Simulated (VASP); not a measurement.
## B17N15 (a cell with a defect): single point with LDA

System: B17N15 (a cell with a defect).

```
B N
1.0
    -3.62411    3.62411   -3.62411
     3.62411    3.62411    3.62411
     3.62411   -3.62411   -3.62411
B N
17 15
Direct
  0.99986 0.99926 0.00049
  0.99821 0.24584 0.74892
  0.99797 0.49971 0.49875
  0.00266 0.75058 0.25196
  0.24946 0.99735 0.74554
  0.23766 0.25552 0.49870
  0.24778 0.49594 0.24861
  0.25140 0.74779 0.00052
  0.50769 0.98562 0.49884
  0.49856 0.24653 0.22966
  0.49814 0.49754 0.99701
  0.49793 0.74606 0.74891
  0.74802 0.99570 0.24861
  0.74963 0.24604 0.99702
  0.76772 0.51553 0.76784
  0.75183 0.74587 0.49877
  0.48818 0.23608 0.49874
  0.99419 0.99551 0.24584
  0.99863 0.24653 0.99875
  0.00101 0.49810 0.74982
  0.99955 0.74744 0.49875
  0.24719 0.99509 0.99542
  0.24711 0.24839 0.75159
  0.24335 0.50192 0.49873
  0.24765 0.74215 0.24590
  0.50051 0.99498 0.75164
  0.49915 0.49782 0.24769
  0.49863 0.74652 0.99875
  0.75404 0.99126 0.49877
  0.74989 0.24705 0.24773
  0.75052 0.49840 0.00207
  0.75018 0.74880 0.74977
```

```json
{
  "Program": "VASP 6.6.1",
  "Task": "single point",
  "Functional": "LDA",
  "Potentials or basis": "VASP PAW LDA potentials, release 64 (B, N)",
  "Cutoff": "520 eV",
  "k mesh": "1 × 1 × 1, shifted",
  "Occupations": "fermi-dirac, width 0.01 eV",
  "Spin": "collinear spin",
  "Fixed moment": "2 μB",
  "Dipole correction": "no",
  "Further INCAR settings": "LREAL = Auto; ALGO = Normal; EDIFF = 1e-06; NBANDS = 89"
}
```

```
Pressure                                              : -3.8 GPa
Largest force                                         : 0.131 eV/Å
Net moment                                            : 2.00 μB per cell
Site moments                                          : B +0.01, +0.00, +0.06, +0.19, +0.52 (each value once); N +0.04, +0.02, +0.03, +0.01, +0.05, +0.00 (each value once) μB
Valence electrons inside the program's atomic spheres : B 2.04, 2.07, 2.03, 2.13, 2.24 (each value once); N 3.93, 3.94, 3.95, 3.92, 3.96 (each value once)
```

Forces in eV/Å, atoms in the order of the input:
```
B   -0.010  0.004  0.001
B   -0.007  0.014  0.003
B   -0.005  0.002 -0.007
B   -0.003 -0.001  0.000
B    0.002 -0.001 -0.001
B    0.070 -0.082  0.074
B    0.003  0.015 -0.001
B   -0.001  0.003  0.008
B   -0.074 -0.081 -0.071
B   -0.022  0.034  0.019
B   -0.002  0.002 -0.005
B   -0.002  0.014  0.005
B   -0.002  0.012 -0.005
B    0.006  0.001 -0.001
B    0.022  0.037 -0.016
B    0.006  0.003  0.008
B    0.001  0.032 -0.001
N   -0.003 -0.006  0.002
N    0.002 -0.001 -0.001
N    0.010  0.009 -0.013
N    0.002 -0.005  0.000
N   -0.006  0.002  0.007
N    0.007 -0.008 -0.008
N   -0.006 -0.013 -0.007
N   -0.004 -0.006  0.006
N    0.006 -0.007 -0.007
N   -0.008  0.009  0.015
N    0.001  0.000 -0.001
N    0.008 -0.011  0.006
N   -0.015  0.013  0.010
N    0.008  0.004 -0.008
N    0.015  0.011 -0.010
```

Stress tensor (GPa, compression positive):
```
-2.68 -0.01  3.03
-0.01 -6.22  0.00
 3.03  0.00 -2.63
```

Run time: 66 s on 1 thread of Intel(R) Xeon(R) Processor (Emerald Rapids) (shared host), peak memory 0.28 GiB.

Caveat: the k points lie up to 1.23 Å⁻¹ apart, too coarse for converged energies, forces and pressures; the total moment is fixed, so each spin has its own Fermi level and the state may be an excited one.
